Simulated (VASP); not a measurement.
Here is a VASP 6.6.1 calculation.

The input POSCAR:

```
NaH
1.0
   -0.2696660593      2.3970316378      2.5228757988
    2.3970316378     -0.2696660593      2.5228757988
    2.1273655785      2.1273655785      0.0000000000
Na H
1 1
Direct
    0.0000000000      0.0000000000      0.0000000000
    0.5000000000      0.5000000000      0.5000000000
```

File INCAR.step1:

```
SYSTEM = NaH
PREC = Accurate ; ENCUT = 520
ISMEAR = -1 ; SIGMA = 0.2
LREAL = .FALSE. ; LASPH = .TRUE.
NELM = 100 ; NBANDS = 11
GGA = PE ; ALGO = Normal
EDIFF = 1E-4 ; LWAVE = .TRUE.
LCHARG = .FALSE.
```

File INCAR.step2:

```
SYSTEM = NaH
PREC = Accurate ; ENCUT = 520
EDIFF = 1E-7 ; ISMEAR = -1
SIGMA = 0.2 ; LREAL = .FALSE.
LASPH = .TRUE. ; NELM = 100
ALGO = Normal ; ISIF = 2
LWAVE = .FALSE. ; LCHARG = .TRUE.
METAGGA = R2SCAN ; LMIXTAU = .TRUE.
LELF = .TRUE. ; LVHAR = .TRUE.
NBANDS = 11 ; ISTART = 1
```

File KPOINTS:

```
Automatic mesh
0
G
  8 8 8
  0 0 0
```

Potentials or basis: VASP PAW PBE potentials, release 64 (Na_pv, H).

The run is started by

```sh
$ cat potpaw_PBE.64/Na_pv/POTCAR potpaw_PBE.64/H/POTCAR > POTCAR
$ cp INCAR.step1 INCAR
$ mpirun -np 1 vasp_std > vasp.out
$ cp INCAR.step2 INCAR
$ mpirun -np 1 vasp_std > vasp.out
```

**Question.** Predict the band gap on the k mesh.

**Answer.** 3.41 eV (least direct gap 4.93 eV).

**Question.** Predict the pressure.

**Answer.** -1.0 GPa.

Stress tensor (GPa, compression positive):
```
 0.01  5.95  0.00
 5.95  0.01  0.00
 0.00  0.00 -3.15
```

Caveat: the cell differs from its parent crystal (engineering shear strain xy -0.2250, normal strain along z +0.0525); the PAW data sets were made with another functional, which shifts forces and pressure a little. A k mesh can miss the band edges.

Timing: the r2SCAN single point behind this (2 atoms in its input) took 2.3 min (wall time) on one MPI rank of AMD EPYC 7R13 (Zen 3). The host was shared, so the time is rough.
